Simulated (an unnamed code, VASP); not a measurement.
One calculation of In2SbN, two programs

```
N In Sb
1.0
    -2.89259    2.89259    5.42597
     2.89259   -2.89259    5.42597
     2.89259    2.89259   -5.42597
N In Sb
2 4 2
Direct
  0.00000 0.00000 0.00000
  0.25000 0.75000 0.50000
  0.62500 0.71574 0.59074
  0.96574 0.37500 0.09074
  0.12500 0.03426 0.40926
  0.28426 0.87500 0.90926
  0.50000 0.50000 0.00000
  0.75000 0.25000 0.50000
```

Alike in both runs: task single point; functional PBE; k mesh 6 × 6 × 6; occupations fermi-dirac, width 0.02 eV; no spin polarisation.

|  | VASP | unnamed code |
| --- | --- | --- |
| version | VASP 6.6.1 | unnamed code |
| potentials or method | VASP PAW PBE potentials, release 64 (N, In_d, Sb) | plane waves, PAW |
| plane-wave cutoff (eV) | 600 | 420 |
| valence electrons in the cell | 72 | 92 |

The unnamed code gave:

- pressure (GPa): 4.7
- rms of the force components (eV/Å): 0.011

Q: What did VASP give for the same quantities?

A: Pressure (GPa): 4.8; rms of the force components (eV/Å): 0.005.

VASP's potentials hold 72 valence electrons a cell and the unnamed code's 92, so a difference there can come from the potentials and not from the codes.

Neither program's run includes spin-orbit coupling.

How long it took:

|  | VASP | unnamed code |
| --- | --- | --- |
| wall time | not given | 12 s |
| run on | 1 core | 2 threads |
| processor | Intel Xeon 8259CL | Arm Neoverse V2 |
| launch command | `mpirun -np 1 vasp_std > vasp.out` | `dft run input.yaml --threads 2 --pin off --max-ram 3686MiB --backend cpu --events-out ev --progress --plain --runs-dir out` |

Each run was timed once on a host shared with other jobs, which can slow it. A run may also have computed things that aren't shown. The unnamed code was a development build. These times show the scale of the cost.
